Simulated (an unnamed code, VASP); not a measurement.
**Li: VASP beside the unnamed code**

```xyz
2
Lattice="3.1110 0.0000 0.0000 -1.5555 2.6134 0.0000 0.0000 0.0000 5.0930" Properties=species:S:1:pos:R:3 pbc="T T T"
Li    0.0000    1.7423    1.2732
Li    1.5555    0.8711    3.8197
```

Change from the starting cell: strain -0.0300 x Voigt [0, 1, 0, 0, 0, 0], atoms carried along.

Alike in both runs: task single point; functional r2SCAN; k mesh 18 × 18 × 10; occupations gaussian, width 0.15 eV; no spin polarisation.

|  | VASP | unnamed code |
| --- | --- | --- |
| version | VASP 6.6.1 | unnamed code |
| potentials or method | VASP PAW PBE potentials, release 64 (Li_sv) | scalar-relativistic, plane waves, PAW |
| plane-wave cutoff (eV) | 520 | 500 |
| valence electrons in the cell | 6 | 6 |

|  | VASP | unnamed code | unnamed code less VASP |
| --- | --- | --- | --- |
| gap on the k mesh at the Fermi level (eV) | none | none | - |
| rms of the force components (eV/Å) | 0.007 | 0.007 | -0.0003 |

VASP's potentials were made for PBE, not for r2SCAN. Atom by atom the forces differ by 0.000 eV/Å (rms over components). A gap of «none» marks a metal or a gap that the smearing closes.

Noted on VASP's run: the cutoff is under 1.25 times that of the potentials, so the pressure is a little rough.

Cost of the runs:

- unnamed code: 21 s of wall time on 1 thread of an Arm Neoverse V1, started by `dft run input.yaml --threads 1 --pin off --max-ram 2560MiB --backend cpu --events-out ev --progress --plain --runs-dir out`.

Each time is that of a single run on a host shared with other jobs, which can slow it. A run may also have computed things that aren't shown. The unnamed code was a development build.
